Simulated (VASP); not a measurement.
Ni:

```
Ni
1.0
     0.00000    1.77280    1.77280
     1.77280    0.00000    1.77280
     1.77280    1.77280    0.00000
Ni
1
Direct
  0.00000 0.00000 0.00000
```

Base run:

* Program: VASP 6.6.1
* Functional: PBE
* Potentials or basis: VASP PAW PBE potentials, release 64 (Ni)
* Cutoff: 600 eV
* k mesh: 11 × 11 × 11
* Occupations: gaussian, width 0.1 eV
* Spin: collinear spin, ferromagnetic start
* Starting moments: [0.69] μB
* Fixed moment: 0.69 μB

Its results: pressure -4.0 GPa; site moments Ni +0.70 μB.

Question: The run is repeated on the same cell with these changes: fixed moment from 0.69 μB to 0.92 μB; moments at the start from [0.69] to [0.92]. What comes out?

Answer: Pressure -2.0 GPa; site moments Ni +0.92 μB.

Caveats: the total moment is fixed, so each spin has its own Fermi level and the state may be an excited one; the cell stands under tension (at least some runs).

Cost: of two timed runs behind this (PBE single point), the shorter needed 20 s of wall time and the longer 23 s, on one MPI rank of Intel Xeon 8481C. Launch command: `mpirun -np 1 vasp_std > vasp.out`. The hosts were shared with other jobs, which can slow a run.
